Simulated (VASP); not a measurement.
# CsNa4Mg3 (Pm-3m) in VASP: a series of runs

The runs below take CsNa4Mg3 through relaxation of cell and atoms, single point, with PBE.

Everything below comes from runs of VASP 6.6.1. Logs are shortened: lines on timing, memory, paths and dates and some standing lists are left out, and cuts for length are marked.

## (1) The cell of the first run

Symmetry: Pm-3m, No. 221, cubic system. Conventional cell: a = 5.882 Å, b = 5.882 Å, c = 5.882 Å, α = 90.00°, β = 90.00°, γ = 90.00°. Cs (site symmetry m-3m) has 6 Na at 2.94 Å within 3.9 Å. Within 3.9 Å of Na (site symmetry 4/mmm) lie 2 Cs at 2.94 Å and 4 Mg at 2.94 Å. Within 3.9 Å of Na (site symmetry m-3m) lie 6 Mg at 2.94 Å. Within 3.9 Å of Mg (site symmetry 4/mmm) lie 6 Na at 2.94 Å.

The cell was generated, and may not be a known phase.

## (2) Relaxation of cell and atoms, PBE

Contents of INCAR:

```
SYSTEM = CsNa4Mg3
  PREC = Accurate
  ENCUT = 600
  EDIFF = 1E-7
  ISMEAR = 0
  SIGMA = 0.2
  LREAL = .False.
  LASPH = .True.
  NELM = 120
  ALGO = Normal
  ISIF = 3
  LWAVE = .False.
  LCHARG = .False.
  GGA = PE
  IBRION = 2
  NSW = 36
  EDIFFG = -0.08
  GGA_COMPAT = .False.
  NELMIN = 4
```

Contents of KPOINTS:

```
Automatic mesh
0
Gamma
  3 3 3
  0 0 0
```

Contents of POSCAR:

```
CsNa4Mg3
1.0
    5.8824964900      0.0000000000      0.0000000000
    0.0000000000      5.8824964900      0.0000000000
    0.0000000000      0.0000000000      5.8824964900
Cs Na Mg
1 4 3
Direct
    0.0000000000      0.0000000000      0.0000000000
    0.5000000000      0.0000000000      0.0000000000
    0.0000000000      0.5000000000      0.0000000000
    0.0000000000      0.0000000000      0.5000000000
    0.5000000000      0.5000000000      0.5000000000
    0.0000000000      0.5000000000      0.5000000000
    0.5000000000      0.0000000000      0.5000000000
    0.5000000000      0.5000000000      0.0000000000
```

Potentials or basis: VASP PAW PBE potentials, release 64 (Cs_sv, Na_pv, Mg).

Run with:

```sh
$ cat potpaw_PBE.64/Cs_sv/POTCAR potpaw_PBE.64/Na_pv/POTCAR potpaw_PBE.64/Mg/POTCAR > POTCAR
$ mpirun -np 1 vasp_std > vasp.out
```

OUTCAR:

```text
SYSTEM = CsNa4Mg3
   PREC = Accurate
   ENCUT = 600
   EDIFF = 1E-7
   ISMEAR = 0
   LREAL = .False.
   LASPH = .True.
   NELM = 120
   ISIF = 3
   GGA = PE
   IBRION = 2
   NSW = 36
   EDIFFG = -0.08
   NELMIN = 4

 ion  position               nearest neighbor table
   1  0.000  0.000  0.000-   2 2.94   3 2.94   4 2.94   4 2.94   3 2.94   2 2.94
   2  0.500  0.000  0.000-   1 2.94   7 2.94   8 2.94   7 2.94   8 2.94   1 2.94
   3  0.000  0.500  0.000-   1 2.94   6 2.94   8 2.94   6 2.94   1 2.94   8 2.94
   4  0.000  0.000  0.500-   1 2.94   6 2.94   7 2.94   1 2.94   6 2.94   7 2.94
   5  0.500  0.500  0.500-   6 2.94   7 2.94   8 2.94   8 2.94   7 2.94   6 2.94
   6  0.000  0.500  0.500-   3 2.94   4 2.94   5 2.94   3 2.94   4 2.94   5 2.94
   7  0.500  0.000  0.500-   2 2.94   4 2.94   5 2.94   2 2.94   5 2.94   4 2.94
   8  0.500  0.500  0.000-   2 2.94   3 2.94   5 2.94   5 2.94   2 2.94   3 2.94

  LATTYP: Found a simple cubic cell.
 ALAT       =     5.8824964900

  Lattice vectors:

 A1 = (   5.8824964900,   0.0000000000,   0.0000000000)
 A2 = (   0.0000000000,   5.8824964900,   0.0000000000)
 A3 = (   0.0000000000,   0.0000000000,   5.8824964900)

Analysis of symmetry for initial positions (statically):
=====================================================================
 Subroutine PRICEL returns:
 Original cell was already a primitive cell.

 Routine SETGRP: Setting up the symmetry group for a
 simple cubic supercell.

 Subroutine GETGRP returns: Found 48 space group operations
 (whereof 48 operations were pure point group operations)
 out of a pool of 48 trial point group operations.

The static configuration has the point symmetry O_h .

Analysis of symmetry for dynamics (positions and initial velocities):
=====================================================================
 Subroutine PRICEL returns:
 Original cell was already a primitive cell.

 Routine SETGRP: Setting up the symmetry group for a
 simple cubic supercell.

 Subroutine GETGRP returns: Found 48 space group operations
 (whereof 48 operations were pure point group operations)
 out of a pool of 48 trial point group operations.

The dynamic configuration has the point symmetry O_h .

 Subroutine INISYM returns: Found 48 space group operations
 (whereof 48 operations are pure point group operations),
 and found     1 'primitive' translations

----------------------------------------------------------------------------------------

                                     Primitive cell

  volume of cell :     203.5565

  direct lattice vectors                    reciprocal lattice vectors
     5.882496490  0.000000000  0.000000000     0.169995852  0.000000000  0.000000000
     0.000000000  5.882496490  0.000000000     0.000000000  0.169995852  0.000000000
     0.000000000  0.000000000  5.882496490     0.000000000  0.000000000  0.169995852

  length of vectors
     5.882496490  5.882496490  5.882496490     0.169995852  0.169995852  0.169995852

  position of ions in fractional coordinates (direct lattice)
     0.000000000  0.000000000  0.000000000
     0.500000000  0.000000000  0.000000000
     0.000000000  0.500000000  0.000000000
     0.000000000  0.000000000  0.500000000
     0.500000000  0.500000000  0.500000000
     0.000000000  0.500000000  0.500000000
     0.500000000  0.000000000  0.500000000
     0.500000000  0.500000000  0.000000000

  ion indices of the primitive-cell ions
   primitive index   ion index
                 1           1
                 2           2
                 3           3
                 4           4
                 5           5
                 6           6
                 7           7
                 8           8

----------------------------------------------------------------------------------------

 KPOINTS: Automatic mesh

Automatic generation of k-mesh.
 Grid dimensions read from file:
 generate k-points for:    3    3    3

 Generating k-lattice:

  Cartesian coordinates                     Fractional coordinates (reciprocal lattice)
     0.056665284  0.000000000  0.000000000     0.333333333  0.000000000  0.000000000
     0.000000000  0.056665284  0.000000000     0.000000000  0.333333333  0.000000000
     0.000000000  0.000000000  0.056665284     0.000000000  0.000000000  0.333333333

  Length of vectors
     0.056665284  0.056665284  0.056665284

  Shift w.r.t. Gamma in fractional coordinates (k-lattice)
     0.000000000  0.000000000  0.000000000

 Subroutine IBZKPT returns following result:
 ===========================================

 Found      4 irreducible k-points:

 Following reciprocal coordinates:
            Coordinates               Weight
  0.000000  0.000000  0.000000      1.000000
  0.333333  0.000000  0.000000      6.000000
  0.333333  0.333333  0.000000     12.000000
  0.333333  0.333333  0.333333      8.000000
   k-points           NKPTS =      4   k-points in BZ     NKDIM =      4   number of bands    NBANDS=     26
   number of dos      NEDOS =    301   number of ions     NIONS =      8
   total plane-waves  NPLWV = 110592
   dimension x,y,z NGX =    48 NGY =   48 NGZ =   48
   dimension x,y,z NGXF=    96 NGYF=   96 NGZF=   96
   ions per type =               1   4   3
   NGX,Y,Z   is equivalent  to a cutoff of  13.57, 13.57, 13.57 a.u.
   NGXF,Y,Z  is equivalent  to a cutoff of  27.13, 27.13, 27.13 a.u.
 SYSTEM =  CsNa4Mg3
   PREC   = accura    normal or accurate (medium, high low for compatibility)
   ISTART =      0    job   : 0-new  1-cont  2-samecut
   ICHARG =      2    charge: 1-file 2-atom 10-const
   ISPIN  =      1    spin polarized calculation?
   LNONCOLLINEAR =      F non collinear calculations
   LSORBIT =      F    spin-orbit coupling
   LASPH  =      T    aspherical Exc in radial PAW
   ENCUT  =  600.0 eV  44.10 Ry    6.64 a.u.  11.75 11.75 11.75*2*pi/ulx,y,z
   NELM   =    120;   NELMIN=  4; NELMDL= -5     # of ELM steps
   EDIFF  = 0.1E-06   stopping-criterion for ELM
   LREAL  =      F    real-space projection
   EDIFFG = -.8E-01   stopping-criterion for IOM
   NSW    =     36    number of steps for IOM
   IBRION =      2    ionic relax: 0-MD 1-quasi-New 2-CG
   NFREE  =      1    steps in history (QN), initial steepest desc. (CG)
   ISIF   =      3    stress and relaxation
   ISYM   =      2    0-nonsym 1-usesym 2-fastsym
   POTIM  = 0.5000    time-step for ionic-motion
   TEBEG  =    0.0;   TEEND  =   0.0 temperature during run
   PSTRESS=    0.0 pullay stress
   NELECT =      43.0000    total number of electrons
   NUPDOWN=      -1.0000    fix difference up-down
   EMIN   =  10.00;   EMAX   =-10.00  energy-range for DOS
   EFERMI =   0.00;   METHOD = LEGACY
   ISMEAR =     0;   SIGMA  =   0.20  broadening in eV -4-tet -1-fermi 0-gaus
   EFERMI_NEDOS =   21; number of points for ismear=-14 and -15
   IALGO  =     38    algorithm
   IMIX   =      4    mixing-type and parameters
     AMIX     =   0.40;   BMIX     =  1.00
     AMIX_MAG =   1.60;   BMIX_MAG =  1.00
  volume/ion in A,a.u.               =      25.44       171.71
  Fermi-wavevector in a.u.,A,eV,Ry     =   0.974996  1.842474 12.933921  0.950616
  Thomas-Fermi vector in A             =   2.105500
   LORBIT       =      0    0 simple, 1 ext, 2 COOP (PROOUT), +10 PAW based schemes
   GGA     = PE    functional components
   LHFCALC =     F    Hartree Fock is set to
   AEXX    =    0.0000 exact exchange contribution
   IVDW    =     0    specifies the selected vdW correction
   LEPSILON=     F    determine dielectric tensor
   LRPA    =     F    only Hartree local field effects (RPA)
 conjugate gradient relaxation of ions
 non-spin polarized calculation
 Gauss-broadening in eV      SIGMA  =   0.20
  energy-cutoff  :      600.00
  volume of cell :      203.56
 maximum number of plane-waves:      6859
 NGX is ok and might be reduce to    48

--------------------------------------- Ionic step        1  -------------------------------------------

 number of electron      43.0000049 magnetization

 Free energy of the ion-electron system (eV)
  ---------------------------------------------------
  ext. energy  EPLUGINS =         0.00000000
  ---------------------------------------------------
  free energy    TOTEN  =        -5.84247542 eV

  energy without entropy =       -5.78492302  energy(sigma->0) =       -5.81369922

------------------------ aborting loop because EDIFF is reached ----------------------------------------

  FORCE on cell =-STRESS in cart. coord.  units (eV):
  Direction    XX          YY          ZZ          XY          YZ          ZX
  --------------------------------------------------------------------------------------
  -------------------------------------------------------------------------------------
  Total       10.5411310     10.5411310     10.5411310      0.0000000      0.0000000      0.0000000
  in kB       82.9684090     82.9684090     82.9684090      0.0000000      0.0000000      0.0000000
  external PRESSURE =      82.9684090 kB  Pullay stress =       0.0000000 kB

 VOLUME and BASIS-vectors are now :
 -----------------------------------------------------------------------------
  energy-cutoff  :      600.00
  volume of cell :      203.56
      direct lattice vectors                 reciprocal lattice vectors
     5.882496490  0.000000000  0.000000000     0.169995852  0.000000000  0.000000000
     0.000000000  5.882496490  0.000000000     0.000000000  0.169995852  0.000000000
     0.000000000  0.000000000  5.882496490     0.000000000  0.000000000  0.169995852
[... 127 lines left out ...]
 POSITION                                       TOTAL-FORCE (eV/Angst)
 -----------------------------------------------------------------------------------
      0.00000      0.00000      0.00000         0.000000      0.000000      0.000000
      3.58968      0.00000      0.00000         0.000000      0.000000      0.000000
      0.00000      3.58968      0.00000        -0.000000      0.000000      0.000000
     -0.00000      0.00000      3.58968         0.000000      0.000000      0.000000
      3.58968      3.58968      3.58968        -0.000000      0.000000      0.000000
      0.00000      3.58968      3.58968         0.000000      0.000000      0.000000
      3.58968      0.00000      3.58968         0.000000      0.000000      0.000000
      3.58968      3.58968      0.00000         0.000000      0.000000      0.000000
 -----------------------------------------------------------------------------------
    total drift:                                0.000000      0.000000      0.000000

  FREE ENERGIE OF THE ION-ELECTRON SYSTEM (eV)
  ---------------------------------------------------
  free  energy   TOTEN  =        -7.5341114000 eV

  energy  without entropy=       -7.3596598065  energy(sigma->0) =       -7.44688560

--------------------------------------- Ionic step        5  -------------------------------------------

 number of electron      43.0000039 magnetization

 Free energy of the ion-electron system (eV)
  ---------------------------------------------------
  ext. energy  EPLUGINS =         0.00000000
  ---------------------------------------------------
  free energy    TOTEN  =        -7.73610735 eV

  energy without entropy =       -7.58108375  energy(sigma->0) =       -7.65859555

 E-fermi :   0.7165     XC(G=0):  -6.8741

 val. band max:        0.5514403520   @ k =   0.3333   0.0000   0.0000
 cond. band min:       0.7239240064   @ k =   0.3333   0.3333   0.0000
 fundamental gap:      0.1724836544
 Fermi energy:         0.7164828205

 k-point     1 :       0.0000    0.0000    0.0000
  band No.  band energies     occupation
      1     -24.4348      2.00000
      2     -24.4348      2.00000
      3     -24.4348      2.00000
      4     -24.3329      2.00000
      5     -24.3329      2.00000
      6     -24.3329      2.00000
[... 18 lines left out ...]
     25       2.6636      0.00000
     26       2.6636      0.00000
[... 107 lines left out ...]
 POSITION                                       TOTAL-FORCE (eV/Angst)
 -----------------------------------------------------------------------------------
      0.00000      0.00000      0.00000         0.000000      0.000000      0.000000
      3.41234      0.00000      0.00000         0.000000      0.000000      0.000000
      0.00000      3.41234      0.00000        -0.000000      0.000000      0.000000
     -0.00000      0.00000      3.41234         0.000000      0.000000      0.000000
      3.41234      3.41234      3.41234        -0.000000      0.000000      0.000000
      0.00000      3.41234      3.41234         0.000000      0.000000      0.000000
      3.41234      0.00000      3.41234         0.000000      0.000000      0.000000
      3.41234      3.41234      0.00000         0.000000      0.000000      0.000000
 -----------------------------------------------------------------------------------
    total drift:                                0.000000      0.000000      0.000000

  FREE ENERGIE OF THE ION-ELECTRON SYSTEM (eV)
  ---------------------------------------------------
  free  energy   TOTEN  =        -7.7361073536 eV

  energy  without entropy=       -7.5810837509  energy(sigma->0) =       -7.65859555

 reached required accuracy - stopping structural energy minimisation
```

It took 3.1 min on 1 thread of Intel Xeon 8481C, shared host; peak memory 0.34 GiB.

What came out:

```yaml
Free_energy: -7.7361 eV
Relaxed_volume: 39.73 Å³/atom
Relaxed_cell: a = 6.825 Å, b = 6.825 Å, c = 6.825 Å, α = 90.00°, β = 90.00°, γ = 90.00°
Space_group_after_relaxing_to_0.1_Å: Pm-3m (No. 221)
Energy_gained_by_relaxing: 236.7 meV/atom
Ionic_steps: 5
Pressure_after_relaxing: -0.2 GPa
Band_gap_on_the_k_mesh: zero (an odd number of electrons rules out a gap without spin polarisation)
```

The path:
```csv
step,energy change (eV),largest force (eV/Å),pressure (GPa),volume (Å³)
1,0.0000,0.0000,8.30,203.56
2,-1.3805,0.0000,3.11,244.89
3,-1.8261,0.0000,0.90,282.83
4,-1.6916,0.0000,-0.94,370.05
5,-1.8936,0.0000,-0.18,317.87
```

Final structure:
```
Cs Na Mg
1.0
     6.82469    0.00000    0.00000
     0.00000    6.82469    0.00000
     0.00000    0.00000    6.82469
Cs Na Mg
1 4 3
Direct
  0.00000 0.00000 0.00000
  0.50000 0.00000 0.00000
  0.00000 0.50000 0.00000
  0.00000 0.00000 0.50000
  0.50000 0.50000 0.50000
  0.00000 0.50000 0.50000
  0.50000 0.00000 0.50000
  0.50000 0.50000 0.00000
```

Levels at points of the mesh, in eV from the Fermi level:
```
           k point  band 18  band 19  band 20  band 21  band 22  band 23  band 24  band 25
(0.00, 0.00, 0.00)    -1.60    -1.60    -0.29    -0.29    -0.29     0.85     1.95     1.95
```

Caveat: the volume moved by over 15 % at a fixed basis, so the end points are rough; spin-orbit coupling is left out, which moves the levels of the heavy elements.

## (3) Single point, PBE

This run uses another cell than the first one, of 36.53 Å³/atom.

Contents of INCAR:

```
PREC = Accurate
ENCUT = 600
EDIFF = 1E-6
ISMEAR = 0
SIGMA = 0.2
LREAL = F
LASPH = T
NELM = 120
ALGO = Normal
ISIF = 2
LWAVE = F
LCHARG = F
GGA = PE
NBANDS = 32
GGA_COMPAT = F
```

Contents of KPOINTS:

```
regular mesh
0
Gamma
  3 3 3
```

Changes to POSCAR since step 2:

```diff
@@ -2,5 +2,5 @@
 1.0
-    5.8824964900      0.0000000000      0.0000000000
-    0.0000000000      5.8824964900      0.0000000000
-    0.0000000000      0.0000000000      5.8824964900
+    6.6359271492      0.0000000000      0.0000000000
+    0.0000000000      6.6359271492      0.0000000000
+    0.0000000000      0.0000000000      6.6359271492
 Cs Na Mg
```

Potentials or basis: VASP PAW PBE potentials, release 64 (Cs_sv, Na_pv, Mg).

Run with:

```sh
$ cat potpaw_PBE.64/Cs_sv/POTCAR potpaw_PBE.64/Na_pv/POTCAR potpaw_PBE.64/Mg/POTCAR > POTCAR
$ mpirun -np 1 vasp_std > vasp.out
```

OUTCAR:

```text
PREC = Accurate
   ENCUT = 600
   EDIFF = 1E-6
   ISMEAR = 0
   LREAL = F
   LASPH = T
   NELM = 120
   ISIF = 2
   GGA = PE

 ion  position               nearest neighbor table
   1  0.000  0.000  0.000-
   2  0.500  0.000  0.000-
   3  0.000  0.500  0.000-
   4  0.000  0.000  0.500-
   5  0.500  0.500  0.500-
   6  0.000  0.500  0.500-
   7  0.500  0.000  0.500-
[... 329 lines left out ...]
  -------------------------------------------------------------------------------------
  Total        1.0525561      1.0525561      1.0525561     -0.0000000      0.0000000      0.0000000
  in kB        5.7709993      5.7709993      5.7709993     -0.0000000      0.0000000      0.0000000
  external PRESSURE =       5.7709993 kB  Pullay stress =       0.0000000 kB

 VOLUME and BASIS-vectors are now :
 -----------------------------------------------------------------------------
  energy-cutoff  :      600.00
  volume of cell :      292.22
      direct lattice vectors                 reciprocal lattice vectors
     6.635927149  0.000000000  0.000000000     0.150694843  0.000000000  0.000000000
     0.000000000  6.635927149  0.000000000     0.000000000  0.150694843  0.000000000
     0.000000000  0.000000000  6.635927149     0.000000000  0.000000000  0.150694843

 POSITION                                       TOTAL-FORCE (eV/Angst)
 -----------------------------------------------------------------------------------
      0.00000      0.00000      0.00000         0.000000      0.000000      0.000000
      3.31796      0.00000      0.00000         0.000000      0.000000      0.000000
      0.00000      3.31796      0.00000         0.000000      0.000000      0.000000
      0.00000      0.00000      3.31796         0.000000      0.000000      0.000000
      3.31796      3.31796      3.31796         0.000000      0.000000      0.000000
      0.00000      3.31796      3.31796         0.000000      0.000000      0.000000
      3.31796      0.00000      3.31796         0.000000      0.000000      0.000000
      3.31796      3.31796      0.00000         0.000000      0.000000      0.000000
 -----------------------------------------------------------------------------------
    total drift:                                0.000000     -0.000000      0.000000

  FREE ENERGIE OF THE ION-ELECTRON SYSTEM (eV)
  ---------------------------------------------------
  free  energy   TOTEN  =        -7.7170611907 eV

  energy  without entropy=       -7.5818706096  energy(sigma->0) =       -7.64946590
```

stdout:

```text
POSCAR found type information on POSCAR CsNaMg
 POSCAR found :  3 types and       8 ions
 scaLAPACK will be used
 LDA part: xc-table for (Slater+PW92), standard interpolation
 POSCAR, INCAR and KPOINTS ok, starting setup
 FFT: planning ... GRIDC
 FFT: planning ... GRID_SOFT
 FFT: planning ... GRID
 WAVECAR not read
 entering main loop
```

Run time: 62 s. Hardware: 1 thread of Intel Xeon 8481C, shared host; peak memory 0.4 GiB.

Results:

- Free energy: -7.7171 eV
- Pressure: 0.6 GPa
- Band gap on the k mesh: zero (an odd number of electrons rules out a gap without spin polarisation)

Caveat: spin-orbit coupling is left out, which moves the levels of the heavy elements.

The gap in the log of VASP goes by the Fermi energy; the results here count the filled bands.